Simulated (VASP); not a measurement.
# Se (P1) in VASP: single point with PBE

Aim: the single point of Se with PBE.

Program: VASP 6.6.1. These are calculated values, not measurements. Logs are shortened: lines on timing, memory, paths and dates and some standing lists are left out, and cuts for length are marked.

**1. The cell of the first run**

The typed cell holds 4 atoms: a = 2.772 Å, b = 4.714 Å, c = 8.877 Å, α = 88.77°, β = 89.83°, γ = 89.96°.

**2. Single point, PBE (atoms moved at random and the cell strained at random)**

INCAR

```
ALGO = Normal
EDIFF = 1E-6
ENCUT = 500
GGA = PE
GGA_COMPAT = False
ISIF = 2
ISMEAR = 0
LASPH = True
LCHARG = False
LREAL = False
LWAVE = False
NBANDS = 20
NELM = 120
PREC = Accurate
SIGMA = 0.15
```

KPOINTS

```
k-points
0
Gamma
  12 8 4
```

POSCAR

```
Se
1.0
   -2.7722143987      0.0040076153      0.0009800626
   -0.0016636781      0.0506868192      4.7137479649
   -0.0128497475      8.8768992797      0.0957388329
Se
4
Direct
    0.1490294206      0.2586293170      0.0892477203
    0.3504438150      0.2271891153      0.5095354986
    0.0888813329      0.7462705869      1.0000192839
    0.4116454315      0.7679109808      0.4011974973
```

Potentials or basis: VASP PAW PBE potentials, release 64 (Se).

Launch:

```console
$ cat potpaw_PBE.64/Se/POTCAR > POTCAR
$ mpirun -np 1 vasp_std > vasp.out
```

OUTCAR:

```text
EDIFF = 1E-6
   ENCUT = 500
   GGA = PE
   ISIF = 2
   ISMEAR = 0
   LASPH = True
   LREAL = False
   NELM = 120
   PREC = Accurate

 ion  position               nearest neighbor table
   1  0.149  0.259  0.089-   3 2.42   3 2.56
   2  0.350  0.227  0.510-   4 2.39   4 2.71
   3  0.089  0.746  0.000-   1 2.42   1 2.56
   4  0.412  0.768  0.401-   2 2.39   2 2.71

  LATTYP: Found a triclinic cell.
 ALAT       =     8.8774248441
 B/A-ratio  =     0.5310121855
 C/A-ratio  =     0.3122772107
 COS(alpha) =     0.0007219746
 COS(beta)  =     0.0028968241
 COS(gamma) =     0.0215361315

  Lattice vectors:

 A1 = (   0.0128497475,  -8.8768992797,  -0.0957388329)
 A2 = (   0.0016636781,  -0.0506868192,  -4.7137479649)
 A3 = (   2.7722143987,  -0.0040076153,  -0.0009800626)

Analysis of symmetry for initial positions (statically):
=====================================================================
 Subroutine PRICEL returns:
 Original cell was already a primitive cell.

 Routine SETGRP: Setting up the symmetry group for a
 triclinic supercell.

 Subroutine GETGRP returns: Found  1 space group operations
 (whereof  1 operations were pure point group operations)
 out of a pool of  2 trial point group operations.

The static configuration has the point symmetry C_1 .

Analysis of symmetry for dynamics (positions and initial velocities):
=====================================================================
 Subroutine PRICEL returns:
 Original cell was already a primitive cell.

 Routine SETGRP: Setting up the symmetry group for a
 triclinic supercell.

 Subroutine GETGRP returns: Found  1 space group operations
 (whereof  1 operations were pure point group operations)
 out of a pool of  2 trial point group operations.

The dynamic configuration has the point symmetry C_1 .

 Subroutine INISYM returns: Found  1 space group operations
 (whereof  1 operations are pure point group operations),
 and found     1 'primitive' translations

----------------------------------------------------------------------------------------

                                     Primitive cell

  volume of cell :     115.9854

  direct lattice vectors                    reciprocal lattice vectors
    -2.772214399  0.004007615  0.000980063    -0.360723257 -0.000520852 -0.000121714
    -0.001663678  0.050686819  4.713747965     0.000071701 -0.002288185  0.212170041
    -0.012849747  8.876899280  0.095738833     0.000162445  0.112665249 -0.001211429

  length of vectors
     2.772217469  4.714020768  8.877424844     0.360723653  0.212182392  0.112671879

  position of ions in fractional coordinates (direct lattice)
     0.149029421  0.258629317  0.089247720
     0.350443815  0.227189115  0.509535499
     0.088881333  0.746270587  0.000019284
     0.411645431  0.767910981  0.401197497

  ion indices of the primitive-cell ions
   primitive index   ion index
                 1           1
                 2           2
                 3           3
                 4           4

----------------------------------------------------------------------------------------

 KPOINTS: k-points

Automatic generation of k-mesh.
 Grid dimensions read from file:
 generate k-points for:   12    8    4

 Generating k-lattice:

  Cartesian coordinates                     Fractional coordinates (reciprocal lattice)
    -0.030060271 -0.000043404 -0.000010143     0.083333333 -0.000000000 -0.000000000
     0.000008963 -0.000286023  0.026521255    -0.000000000  0.125000000  0.000000000
     0.000040611  0.028166312 -0.000302857    -0.000000000  0.000000000  0.250000000

  Length of vectors
     0.030060304  0.026522799  0.028167970

  Shift w.r.t. Gamma in fractional coordinates (k-lattice)
     0.000000000  0.000000000  0.000000000

 Subroutine IBZKPT returns following result:
 ===========================================

 Found    196 irreducible k-points:

 Following reciprocal coordinates:
            Coordinates               Weight
  0.000000  0.000000  0.000000      1.000000
  0.083333  0.000000  0.000000      2.000000
  0.166667 -0.000000  0.000000      2.000000
  0.250000 -0.000000 -0.000000      2.000000
  0.333333 -0.000000 -0.000000      2.000000
  0.416667 -0.000000 -0.000000      2.000000
[... 16 lines left out ...]
  0.250000  0.250000  0.000000      2.000000
  0.333333  0.250000  0.000000      2.000000
 [... further k-points ...]
   k-points           NKPTS =    196   k-points in BZ     NKDIM =    196   number of bands    NBANDS=     20
   number of dos      NEDOS =    301   number of ions     NIONS =      4
   total plane-waves  NPLWV =  50400
   dimension x,y,z NGX =    20 NGY =   36 NGZ =   70
   dimension x,y,z NGXF=    40 NGYF=   72 NGZF=  140
   ions per type =               4
   NGX,Y,Z   is equivalent  to a cutoff of  11.99, 12.70, 13.11 a.u.
   NGXF,Y,Z  is equivalent  to a cutoff of  23.99, 25.39, 26.22 a.u.
 SYSTEM =  unknown system
   PREC   = accura    normal or accurate (medium, high low for compatibility)
   ISTART =      0    job   : 0-new  1-cont  2-samecut
   ICHARG =      2    charge: 1-file 2-atom 10-const
   ISPIN  =      1    spin polarized calculation?
   LNONCOLLINEAR =      F non collinear calculations
   LSORBIT =      F    spin-orbit coupling
   LASPH  =      T    aspherical Exc in radial PAW
   ENCUT  =  500.0 eV  36.75 Ry    6.06 a.u.   5.05  8.59 16.19*2*pi/ulx,y,z
   NELM   =    120;   NELMIN=  2; NELMDL= -5     # of ELM steps
   EDIFF  = 0.1E-05   stopping-criterion for ELM
   LREAL  =      F    real-space projection
   EDIFFG = 0.1E-04   stopping-criterion for IOM
   NSW    =      0    number of steps for IOM
   IBRION =     -1    ionic relax: 0-MD 1-quasi-New 2-CG
   NFREE  =      0    steps in history (QN), initial steepest desc. (CG)
   ISIF   =      2    stress and relaxation
   ISYM   =      2    0-nonsym 1-usesym 2-fastsym
   POTIM  = 0.5000    time-step for ionic-motion
   TEBEG  =    0.0;   TEEND  =   0.0 temperature during run
   PSTRESS=    0.0 pullay stress
   NELECT =      24.0000    total number of electrons
   NUPDOWN=      -1.0000    fix difference up-down
   EMIN   =  10.00;   EMAX   =-10.00  energy-range for DOS
   EFERMI =   0.00;   METHOD = LEGACY
   ISMEAR =     0;   SIGMA  =   0.15  broadening in eV -4-tet -1-fermi 0-gaus
   EFERMI_NEDOS =   21; number of points for ismear=-14 and -15
   IALGO  =     38    algorithm
   IMIX   =      4    mixing-type and parameters
     AMIX     =   0.40;   BMIX     =  1.00
     AMIX_MAG =   1.60;   BMIX_MAG =  1.00
  volume/ion in A,a.u.               =      29.00       195.68
  Fermi-wavevector in a.u.,A,eV,Ry     =   0.968302  1.829826 12.756944  0.937609
  Thomas-Fermi vector in A             =   2.098260
   LORBIT       =      0    0 simple, 1 ext, 2 COOP (PROOUT), +10 PAW based schemes
   GGA     = PE    functional components
   LHFCALC =     F    Hartree Fock is set to
   AEXX    =    0.0000 exact exchange contribution
   IVDW    =     0    specifies the selected vdW correction
   LEPSILON=     F    determine dielectric tensor
   LRPA    =     F    only Hartree local field effects (RPA)
 non-spin polarized calculation
 Gauss-broadening in eV      SIGMA  =   0.15
  energy-cutoff  :      500.00
  volume of cell :      115.99
 maximum number of plane-waves:      2982
   NGX = 11   NGY = 17   NGZ = 33

 number of electron      24.0000000 magnetization

 Free energy of the ion-electron system (eV)
  ---------------------------------------------------
  ext. energy  EPLUGINS =         0.00000000
  ---------------------------------------------------
  free energy    TOTEN  =       -13.16886296 eV

  energy without entropy =      -13.13703271  energy(sigma->0) =      -13.15294784

 E-fermi :   2.2339     XC(G=0):  -8.3549

 val. band max:        2.2338953008   @ k =   0.2500   0.1250  -0.0000
 cond. band min:       2.2349830571   @ k =  -0.2500  -0.1250   0.2500
 fundamental gap:      0.0010877563
 Fermi energy:         2.2339425398

 k-point     1 :       0.0000    0.0000    0.0000
  band No.  band energies     occupation
      1     -13.7422      2.00000
      2     -13.4433      2.00000
      3      -9.7161      2.00000
      4      -9.5606      2.00000
      5      -4.5882      2.00000
      6      -4.0497      2.00000
[... 12 lines left out ...]
     19      11.2027      0.00000
     20      11.3654      0.00000

 k-point     2 :       0.0833    0.0000    0.0000
  band No.  band energies     occupation
      1     -13.6369      2.00000
      2     -13.3395      2.00000
      3      -9.6089      2.00000
      4      -9.4533      2.00000
      5      -4.4953      2.00000
      6      -3.9575      2.00000
[... 12 lines left out ...]
     19      11.5108      0.00000
     20      11.6946      0.00000

 k-point     3 :       0.1667   -0.0000    0.0000
  band No.  band energies     occupation
      1     -13.3288      2.00000
      2     -13.0363      2.00000
      3      -9.2946      2.00000
      4      -9.1387      2.00000
      5      -4.2275      2.00000
      6      -3.6920      2.00000
[... 12 lines left out ...]
     19      11.4050      0.00000
     20      11.6394      0.00000

 k-point     4 :       0.2500   -0.0000   -0.0000
  band No.  band energies     occupation
      1     -12.8464      2.00000
      2     -12.5636      2.00000
      3      -8.7999      2.00000
      4      -8.6433      2.00000
      5      -3.8212      2.00000
      6      -3.2920      2.00000
[... 12 lines left out ...]
     19      10.3476      0.00000
     20      10.4944      0.00000

 k-point     5 :       0.3333   -0.0000   -0.0000
  band No.  band energies     occupation
      1     -12.2572      2.00000
      2     -11.9922      2.00000
      3      -8.1916      2.00000
      4      -8.0340      2.00000
      5      -3.3553      2.00000
      6      -2.8939      2.00000
[... 12 lines left out ...]
     19       8.8207      0.00000
     20       9.1816      0.00000

 k-point     6 :       0.4167   -0.0000   -0.0000
  band No.  band energies     occupation
      1     -11.7109      2.00000
      2     -11.4736      2.00000
      3      -7.6269      2.00000
      4      -7.4681      2.00000
      5      -3.9790      2.00000
      6      -3.7325      2.00000
[... 12 lines left out ...]
     19       7.9844      0.00000
     20       9.3547      0.00000

 k-point     7 :       0.5000   -0.0000   -0.0000
  band No.  band energies     occupation
      1     -11.4703      2.00000
      2     -11.2515      2.00000
      3      -7.3815      2.00000
      4      -7.2224      2.00000
      5      -4.4282      2.00000
      6      -4.1915      2.00000
[... 12 lines left out ...]
     19       7.7936      0.00000
     20       9.0922      0.00000
[... 277 lines left out ...]
 k-point    20 :       0.0000    0.2500   -0.0000
  band No.  band energies     occupation
      1     -13.3899      2.00000
      2     -13.1287      2.00000
      3     -10.6219      2.00000
      4     -10.4964      2.00000
      5      -3.7385      2.00000
      6      -3.1921      2.00000
[... 12 lines left out ...]
     19      10.0082      0.00000
     20      11.1628      0.00000

 k-point    21 :       0.0833    0.2500    0.0000
  band No.  band energies     occupation
      1     -13.2852      2.00000
      2     -13.0254      2.00000
      3     -10.5148      2.00000
      4     -10.3890      2.00000
      5      -3.6402      2.00000
      6      -3.1016      2.00000
[... 12 lines left out ...]
     19      10.1949      0.00000
     20      11.4502      0.00000

 k-point    22 :       0.1667    0.2500   -0.0000
  band No.  band energies     occupation
      1     -12.9778      2.00000
      2     -12.7229      2.00000
      3     -10.2030      2.00000
      4     -10.0769      2.00000
      5      -3.3540      2.00000
      6      -2.8371      2.00000
[... 12 lines left out ...]
     19      10.5223      0.00000
     20      11.4675      0.00000

 k-point    23 :       0.2500    0.2500    0.0000
  band No.  band energies     occupation
      1     -12.4961      2.00000
      2     -12.2511      2.00000
      3      -9.7140      2.00000
      4      -9.5878      2.00000
      5      -2.9220      2.00000
      6      -2.4505      2.00000
[... 12 lines left out ...]
     19      10.1734      0.00000
     20      10.8128      0.00000

 k-point    24 :       0.3333    0.2500    0.0000
  band No.  band energies     occupation
      1     -11.9075      2.00000
      2     -11.6808      2.00000
      3      -9.1154      2.00000
      4      -8.9895      2.00000
      5      -2.6520      2.00000
      6      -2.4558      2.00000
[... 12 lines left out ...]
     19       9.5165      0.00000
     20      10.4088      0.00000

 [... further k-points ...]

------------------------ aborting loop because EDIFF is reached ----------------------------------------

  FORCE on cell =-STRESS in cart. coord.  units (eV):
  Direction    XX          YY          ZZ          XY          YZ          ZX
  --------------------------------------------------------------------------------------
  -------------------------------------------------------------------------------------
  Total        1.7829044      1.8955180      2.6438695     -0.2427480     -0.0220221     -0.1695845
  in kB       24.6283609     26.1839615     36.5214033     -3.3532281     -0.3042053     -2.3425760
  external PRESSURE =      29.1112419 kB  Pullay stress =       0.0000000 kB

 VOLUME and BASIS-vectors are now :
 -----------------------------------------------------------------------------
  energy-cutoff  :      500.00
  volume of cell :      115.99
      direct lattice vectors                 reciprocal lattice vectors
    -2.772214399  0.004007615  0.000980063    -0.360723257 -0.000520852 -0.000121714
    -0.001663678  0.050686819  4.713747965     0.000071701 -0.002288185  0.212170041
    -0.012849747  8.876899280  0.095738833     0.000162445  0.112665249 -0.001211429

 POSITION                                       TOTAL-FORCE (eV/Angst)
 -----------------------------------------------------------------------------------
     -0.41472      0.80595      1.22780         0.214007      0.394429     -0.036473
     -0.97843      4.53602      1.12004        -0.235666      0.366645      0.082851
     -0.24764      0.03835      3.51782        -0.164219     -0.756537      0.064741
     -1.14760      3.60196      3.65855         0.185878     -0.004538     -0.111120
 -----------------------------------------------------------------------------------
    total drift:                                0.000003     -0.000025      0.000046

  FREE ENERGIE OF THE ION-ELECTRON SYSTEM (eV)
  ---------------------------------------------------
  free  energy   TOTEN  =       -13.1688629558 eV

  energy  without entropy=      -13.1370327143  energy(sigma->0) =      -13.15294784
```

Wall time 8.1 min (1 thread of Intel Xeon 8259CL, shared host); peak memory 0.44 GiB.

What came out:

```yaml
Free_energy: -13.1689 eV
Pressure: 2.9 GPa
Largest_force: 0.777 eV/Å
Band_gap_on_the_k_mesh: zero (bands 12 and 13 overlap by 3.20 eV)
```

Forces in eV/Å, atoms in the order of the input:
```
Se   0.214  0.394 -0.036
Se  -0.236  0.367  0.083
Se  -0.164 -0.757  0.065
Se   0.186 -0.005 -0.111
```

Caveat: the cell differs from its parent crystal (atoms moved at random and the cell strained at random).
